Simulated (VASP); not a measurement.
# CuO (P4/mmm) in VASP: settings compared

Aim: see how the results for CuO move with the level of theory and the settings. Levels: RPBE, PBE+U. Tasks: relaxation of cell and atoms, single point.

Everything below comes from runs of VASP 6.6.1. Logs are shortened: lines on timing, memory, paths and dates and some standing lists are left out, and cuts for length are marked.

## (1) The cell of the first run

The structure is tetragonal, space group P4/mmm (No. 123). Conventional cell: a = 4.161 Å, b = 4.161 Å, c = 3.888 Å, α = 90.00°, β = 90.00°, γ = 90.00°. Within 2.6 Å of Cu (site symmetry mmm) lie 4 O at 1.94 to 2.08 Å. Cu (site symmetry 4/mmm) has 6 O at 1.94 to 2.08 Å within 2.6 Å. Within 2.6 Å of O (site symmetry 4/mmm) lie 6 Cu at 1.94 to 2.08 Å. Within 2.6 Å of O (site symmetry mmm) lie 4 Cu at 1.94 to 2.08 Å.

## (2) Relaxation of cell and atoms, RPBE

File INCAR:

```
ALGO = Fast
EDIFF = 1E-7
EDIFFG = -0.01
ENCUT = 600
GGA = RP
IBRION = 2
ISIF = 3
ISMEAR = -1
LASPH = T
LCHARG = F
LREAL = F
LWAVE = F
NELM = 80
NSW = 60
PREC = Accurate
SIGMA = 0.05
```

File KPOINTS:

```
k-points
0
Gamma
  7 7 7
```

File POSCAR:

```
CuO
1.0
    4.1609370000      0.0000000000      0.0000000000
    0.0000000000      4.1609370000      0.0000000000
    0.0000000000      0.0000000000      3.8876430000
Cu O
3 3
Direct
    0.5000000000      0.0000000000      0.5000000000
    0.0000000000      0.5000000000      0.5000000000
    0.0000000000      0.0000000000      0.0000000000
    0.0000000000      0.0000000000      0.5000000000
    0.5000000000      0.0000000000      0.0000000000
    0.0000000000      0.5000000000      0.0000000000
```

Potentials or basis: VASP PAW PBE potentials, release 64 (Cu, O).

Launch:

```bash
> cat potpaw_PBE.64/Cu/POTCAR potpaw_PBE.64/O/POTCAR > POTCAR
> mpirun -np 1 vasp_std > vasp.out
```

OUTCAR:

```text
EDIFF = 1E-7
   EDIFFG = -0.01
   ENCUT = 600
   GGA = RP
   IBRION = 2
   ISIF = 3
   ISMEAR = -1
   LASPH = T
   LREAL = F
   NELM = 80
   NSW = 60
   PREC = Accurate

 ion  position               nearest neighbor table
   1  0.500  0.000  0.500-   5 1.94   5 1.94   4 2.08   4 2.08
   2  0.000  0.500  0.500-   6 1.94   6 1.94   4 2.08   4 2.08
   3  0.000  0.000  0.000-   4 1.94   4 1.94   6 2.08   5 2.08   6 2.08   5 2.08
   4  0.000  0.000  0.500-   3 1.94   3 1.94   1 2.08   2 2.08   2 2.08   1 2.08
   5  0.500  0.000  0.000-   1 1.94   1 1.94   3 2.08   3 2.08
   6  0.000  0.500  0.000-   2 1.94   2 1.94   3 2.08   3 2.08

  LATTYP: Found a simple tetragonal cell.
 ALAT       =     4.1609370000
 C/A-ratio  =     0.9343191209

  Lattice vectors:

 A1 = (   4.1609370000,   0.0000000000,   0.0000000000)
 A2 = (   0.0000000000,   4.1609370000,   0.0000000000)
 A3 = (   0.0000000000,   0.0000000000,   3.8876430000)

Analysis of symmetry for initial positions (statically):
=====================================================================
 Subroutine PRICEL returns:
 Original cell was already a primitive cell.

 Routine SETGRP: Setting up the symmetry group for a
 simple tetragonal supercell.

 Subroutine GETGRP returns: Found 16 space group operations
 (whereof 16 operations were pure point group operations)
 out of a pool of 16 trial point group operations.

The static configuration has the point symmetry D_4h.

Analysis of symmetry for dynamics (positions and initial velocities):
=====================================================================
 Subroutine PRICEL returns:
 Original cell was already a primitive cell.

 Routine SETGRP: Setting up the symmetry group for a
 simple tetragonal supercell.

 Subroutine GETGRP returns: Found 16 space group operations
 (whereof 16 operations were pure point group operations)
 out of a pool of 16 trial point group operations.

The dynamic configuration has the point symmetry D_4h.

 Subroutine INISYM returns: Found 16 space group operations
 (whereof 16 operations are pure point group operations),
 and found     1 'primitive' translations

----------------------------------------------------------------------------------------

                                     Primitive cell

  volume of cell :      67.3083

  direct lattice vectors                    reciprocal lattice vectors
     4.160937000  0.000000000  0.000000000     0.240330483  0.000000000  0.000000000
     0.000000000  4.160937000  0.000000000     0.000000000  0.240330483  0.000000000
     0.000000000  0.000000000  3.887643000     0.000000000  0.000000000  0.257225265

  length of vectors
     4.160937000  4.160937000  3.887643000     0.240330483  0.240330483  0.257225265
[... 76 lines left out ...]
   ions per type =               3   3
   NGX,Y,Z   is equivalent  to a cutoff of  14.38, 14.38, 13.68 a.u.
   NGXF,Y,Z  is equivalent  to a cutoff of  28.77, 28.77, 27.37 a.u.
 SYSTEM =  unknown system
   PREC   = accura    normal or accurate (medium, high low for compatibility)
   ISTART =      0    job   : 0-new  1-cont  2-samecut
   ICHARG =      2    charge: 1-file 2-atom 10-const
   ISPIN  =      1    spin polarized calculation?
   LNONCOLLINEAR =      F non collinear calculations
   LSORBIT =      F    spin-orbit coupling
   LASPH  =      T    aspherical Exc in radial PAW
   ENCUT  =  600.0 eV  44.10 Ry    6.64 a.u.   8.31  8.31  7.76*2*pi/ulx,y,z
   NELM   =     80;   NELMIN=  2; NELMDL= -5     # of ELM steps
   EDIFF  = 0.1E-06   stopping-criterion for ELM
   LREAL  =      F    real-space projection
   EDIFFG = -.1E-01   stopping-criterion for IOM
   NSW    =     60    number of steps for IOM
   IBRION =      2    ionic relax: 0-MD 1-quasi-New 2-CG
   NFREE  =      1    steps in history (QN), initial steepest desc. (CG)
   ISIF   =      3    stress and relaxation
   ISYM   =      2    0-nonsym 1-usesym 2-fastsym
   POTIM  = 0.5000    time-step for ionic-motion
   TEBEG  =    0.0;   TEEND  =   0.0 temperature during run
   PSTRESS=    0.0 pullay stress
   NELECT =      51.0000    total number of electrons
   NUPDOWN=      -1.0000    fix difference up-down
   EMIN   =  10.00;   EMAX   =-10.00  energy-range for DOS
   EFERMI =   0.00;   METHOD = LEGACY
   ISMEAR =    -1;   SIGMA  =   0.05  broadening in eV -4-tet -1-fermi 0-gaus
   EFERMI_NEDOS =   21; number of points for ismear=-14 and -15
   IALGO  =     68    algorithm
   IMIX   =      4    mixing-type and parameters
     AMIX     =   0.40;   BMIX     =  1.00
     AMIX_MAG =   1.60;   BMIX_MAG =  1.00
  volume/ion in A,a.u.               =      11.22        75.70
  Fermi-wavevector in a.u.,A,eV,Ry     =   1.492481  2.820379 30.306951  2.227498
  Thomas-Fermi vector in A             =   2.605003
   LORBIT       =      0    0 simple, 1 ext, 2 COOP (PROOUT), +10 PAW based schemes
   GGA     = RP    functional components
   LHFCALC =     F    Hartree Fock is set to
   AEXX    =    0.0000 exact exchange contribution
   IVDW    =     0    specifies the selected vdW correction
   LEPSILON=     F    determine dielectric tensor
   LRPA    =     F    only Hartree local field effects (RPA)
 conjugate gradient relaxation of ions
 non-spin polarized calculation
 RMM-DIIS sequential band-by-band and
  energy-cutoff  :      600.00
  volume of cell :       67.31
 maximum number of plane-waves:      2268
 NGX is ok and might be reduce to    36

--------------------------------------- Ionic step        1  -------------------------------------------

 number of electron      51.0000019 magnetization

 Free energy of the ion-electron system (eV)
  ---------------------------------------------------
  ext. energy  EPLUGINS =         0.00000000
  ---------------------------------------------------
  free energy    TOTEN  =       -25.39803536 eV

  energy without entropy =      -25.36816259  energy(sigma->0) =      -25.38309898

 E-fermi :   4.3173     XC(G=0): -10.9350

 val. band max:        4.3050946191   @ k =   0.1429   0.1429   0.4286
 cond. band min:       4.3669763655   @ k =   0.2857   0.2857   0.0000
 fundamental gap:      0.0618817464
 Fermi energy:         4.3172679956

 k-point     1 :       0.0000    0.0000    0.0000
  band No.  band energies     occupation
      1     -15.5718      2.00000
      2     -13.5587      2.00000
      3     -13.1360      2.00000
      4      -1.5647      2.00000
      5      -1.4168      2.00000
      6      -1.4168      2.00000
[... 1102 lines left out ...]
--------------------------------------- Ionic step        9  -------------------------------------------

 number of electron      50.9999986 magnetization

 Free energy of the ion-electron system (eV)
  ---------------------------------------------------
  ext. energy  EPLUGINS =         0.00000000
  ---------------------------------------------------
  free energy    TOTEN  =       -25.48981383 eV

  energy without entropy =      -25.45395427  energy(sigma->0) =      -25.47188405

 E-fermi :   3.5677     XC(G=0): -10.5160

 val. band max:        3.5504173491   @ k =   0.2857   0.2857   0.1429
 cond. band min:       3.5757476494   @ k =   0.4286   0.2857   0.4286
 fundamental gap:      0.0253303003
 Fermi energy:         3.5676667247

 k-point     1 :       0.0000    0.0000    0.0000
  band No.  band energies     occupation
      1     -15.8016      2.00000
      2     -14.0270      2.00000
      3     -13.7275      2.00000
      4      -1.8409      2.00000
      5      -1.7196      2.00000
      6      -1.7196      2.00000
[... 816 lines left out ...]
  FREE ENERGIE OF THE ION-ELECTRON SYSTEM (eV)
  ---------------------------------------------------
  free  energy   TOTEN  =       -25.4898138295 eV

  energy  without entropy=      -25.4539542684  energy(sigma->0) =      -25.47188405

 reached required accuracy - stopping structural energy minimisation
```

OSZICAR:

```text
N       E                     dE             d eps       ncg     rms          rms(c)
DAV:   1     0.572386166246E+03    0.57239E+03   -0.26456E+04  2448   0.289E+03
DAV:   2     0.729448904365E+02   -0.49944E+03   -0.48127E+03  2430   0.539E+02
DAV:   3    -0.280733288754E+02   -0.10102E+03   -0.96225E+02  3550   0.257E+02
[... 132 lines left out ...]
RMM:   8    -0.254898127301E+02    0.22897E-04   -0.85815E-05  2758   0.928E-02    0.743E-03
RMM:   9    -0.254898142051E+02   -0.14750E-05   -0.24028E-05  3032   0.369E-02    0.266E-03
RMM:  10    -0.254898140193E+02    0.18577E-06   -0.28822E-06  2547   0.113E-02    0.155E-03
RMM:  11    -0.254898138929E+02    0.12644E-06   -0.30727E-07  1558   0.531E-03    0.892E-04
RMM:  12    -0.254898138295E+02    0.63344E-07   -0.18228E-07  1424   0.393E-03
   9 F= -.25489814E+02 E0= -.25471884E+02  d E =-.274796E-03
```

Run time: 20 min. Hardware: 1 thread of Oxide Virtual Turin-like, shared host; peak memory 0.21 GiB.

What came out:

```yaml
Free_energy: -25.4898 eV
Relaxed_volume: 12.04 Å³/atom
Relaxed_cell: a = 4.311 Å, b = 4.311 Å, c = 3.887 Å, α = 90.00°, β = 90.00°, γ = 90.00°
Space_group_after_relaxing_to_0.1_Å: P4/mmm (No. 123)
Energy_gained_by_relaxing: 15.3 meV/atom
Ionic_steps: 9
Pressure_after_relaxing: 0.0 GPa
Band_gap_on_the_k_mesh: zero (an odd number of electrons rules out a gap without spin polarisation)
```

The path:
```tsv
step	energy change (eV)	largest force (eV/Å)	pressure (GPa)	volume (Å³)
1	0.0000	0.0000	7.14	67.31
2	-0.0547	0.0000	-2.69	72.30
3	-0.0710	0.0000	0.15	70.60
4	-0.0810	0.0000	0.14	71.00
5	-0.0899	0.0000	0.25	71.61
6	-0.0841	0.0000	0.88	72.79
7	-0.0915	0.0000	0.42	71.99
8	-0.0914	0.0000	-0.50	72.54
9	-0.0918	0.0000	0.01	72.23
```

Final structure:
```yaml
crystal:
  lattice:
    - [4.31077, 0.00000, 0.00000]
    - [0.00000, 4.31077, 0.00000]
    - [0.00000, 0.00000, 3.88706]
  atoms:
    - { symbol: Cu, position: [0.50000, 0.00000, 0.50000] }
    - { symbol: Cu, position: [0.00000, 0.50000, 0.50000] }
    - { symbol: Cu, position: [0.00000, 0.00000, 0.00000] }
    - { symbol: O, position: [0.00000, 0.00000, 0.50000] }
    - { symbol: O, position: [0.50000, 0.00000, 0.00000] }
    - { symbol: O, position: [0.00000, 0.50000, 0.00000] }
```

Caveat: the PAW data sets were made with another functional, which shifts forces and pressure a little; an odd number of electrons without spin polarisation forces a metal; a magnetic or distorted state may lie lower; semilocal functionals often make such compounds metallic where correlation or magnetic order opens a gap, which also shifts bond lengths.

## (3) Single point, PBE+U

File INCAR:

```
SYSTEM = CuO
ALGO = Fast ; EDIFF = 1E-6
ENCUT = 520 ; GGA = PE
ISIF = 2 ; ISMEAR = -1
LASPH = .TRUE. ; LCHARG = .FALSE.
LDAU = .TRUE. ; LDAUJ = 0 0
LDAUL = 2 -1 ; LDAUPRINT = 1
LDAUTYPE = 2 ; LDAUU = 5.3 0
LMAXMIX = 4 ; LREAL = .FALSE.
LWAVE = .FALSE. ; NBANDS = 34
NELM = 150 ; PREC = Accurate
SIGMA = 0.05
```

File KPOINTS:

```
k-points
0
G
  7 7 7
  0 0 0
```

POSCAR is that of step 2.

Potentials or basis: VASP PAW PBE potentials, release 64 (Cu, O).

Launch:

```bash
> cat potpaw_PBE.64/Cu/POTCAR potpaw_PBE.64/O/POTCAR > POTCAR
> mpirun -np 1 vasp_std > vasp.out
```

It took 3 min on 1 thread of Oxide Virtual Turin-like, shared host; peak memory 0.18 GiB.

Results (log left out):

```yaml
Free_energy: -22.6817 eV
Pressure: -0.9 GPa
Band_gap_on_the_k_mesh: zero (an odd number of electrons rules out a gap without spin polarisation)
```

Stress tensor (GPa, compression positive):
```
-0.07  0.00  0.00
 0.00 -0.07  0.00
 0.00  0.00 -2.41
```

Levels at points of the mesh, in eV from the Fermi level:
```
           k point  band 24  band 25  band 26  band 27  band 28  band 29
(0.00, 0.00, 0.00)    -1.81    -1.69    -1.10    -1.10     1.72     6.88
```

Eigenvalues of the final occupation matrices:
```tsv
site	spin	trace	eigenvalues
site 1 d	1	4.68	0.83 0.94 0.96 0.97 0.97
site 1 d	2	4.68	0.83 0.94 0.96 0.97 0.97
site 2 d	1	4.68	0.83 0.94 0.96 0.97 0.97
site 2 d	2	4.68	0.83 0.94 0.96 0.97 0.97
site 3 d	1	4.63	0.85 0.85 0.98 0.98 0.98
site 3 d	2	4.63	0.85 0.85 0.98 0.98 0.98
```

Caveat: an odd number of electrons without spin polarisation forces a metal; a magnetic or distorted state may lie lower; U without spin polarisation on a metal has little footing.

The gap in the log of VASP goes by the Fermi energy; the results here count the filled bands.